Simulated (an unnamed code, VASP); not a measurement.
Ca4Au: VASP beside the unnamed code

INCAR

```
PREC = Accurate
ENCUT = 600
EDIFF = 1E-7
ISMEAR = 0
SIGMA = 0.1
LREAL = F
LASPH = T
NELM = 80
ALGO = Normal
ISIF = 3
LWAVE = F
LCHARG = F
GGA = PE
IBRION = 2
NSW = 90
EDIFFG = -0.04
```

File KPOINTS:

```
regular mesh
0
Gamma
  4 4 4
```

The input POSCAR:

```
Ca4Au
1.0
   -3.2158970300      3.2158970300      3.2158970300
    3.2158970300     -3.2158970300      3.2158970300
    3.2158970300      3.2158970300     -3.2158970300
Ca Au
4 1
Direct
    0.0000000000      0.6305807800      0.0000000000
    0.3694192200      0.3694192200      0.3694192200
    0.0000000000      0.0000000000      0.6305807800
    0.6305807800      0.0000000000      0.0000000000
    0.0000000000      0.0000000000      0.0000000000
```

Input for the unnamed code:

```yaml
crystal:
  lattice:
    - [-3.21589703, 3.21589703, 3.21589703]
    - [3.21589703, -3.21589703, 3.21589703]
    - [3.21589703, 3.21589703, -3.21589703]
  atoms:
    - { symbol: Ca, position: [0.0, 0.63058078, 0.0] }
    - { symbol: Ca, position: [0.36941922, 0.36941922, 0.36941922] }
    - { symbol: Ca, position: [0.0, 0.0, 0.63058078] }
    - { symbol: Ca, position: [0.63058078, 0.0, 0.0] }
    - { symbol: Au, position: [0.0, 0.0, 0.0] }
basis:
  ecutwfc: 420
kpoints:
  mp_grid: { grid: [4, 4, 4] }
hamiltonian:
  xc: pbe
scf:
  occupations: { method: gaussian, width: 0.1 }
  lower_state_search: "off"
output:
  forces: true
  stress: true
  eigenvalues: true
relax:
  adjacent_minimum: "off"
  f_tol: 0.04
  max_steps: 70
  cell: { stress_tol: 0.4 }
```

Change from the starting cell: species swapped into the GeF4 type (I-43m, No. 217).

Alike in both runs: task relaxation of cell and atoms; functional PBE; k mesh 4 × 4 × 4; occupations gaussian, width 0.1 eV; no spin polarisation.

|  | VASP | unnamed code |
| --- | --- | --- |
| version | VASP 6.6.1 | unnamed code |
| potentials or method | VASP PAW PBE potentials, release 64 (Ca_sv, Au) | scalar-relativistic, plane waves, PAW |
| plane-wave cutoff (eV) | 600 | 420 |
| valence electrons in the cell | 51 | 59 |

```tsv
	VASP	unnamed code	unnamed code less VASP
gap on the k mesh at the Fermi level, each at its own relaxed structure (eV)	none	none	-
relaxed volume (Å³/atom)	36.65	36.58	-0.064
relaxed length of the cell vector where the two differ most in proportion (Å)	6.197	6.194	-0.0036
```

A gap of «none» marks a metal or a gap that the smearing closes. VASP's potentials hold 51 valence electrons a cell and the unnamed code's 59, so a difference there can come from the potentials and not from the codes.

Neither program's run includes spin-orbit coupling. Noted on VASP's run: the volume moved by over 15 %.

Cost of the runs:

- unnamed code: 22 s of wall time on 1 thread of an Arm Neoverse V2, started by `dft run input.yaml --threads 1 --pin off --max-ram 2560MiB --backend cpu --events-out ev --progress --plain --runs-dir out`.

Each time is that of a single run on a host shared with other jobs, which can slow it. The unnamed code's time covers its whole relaxation, of 7 steps. The unnamed code was a development build.
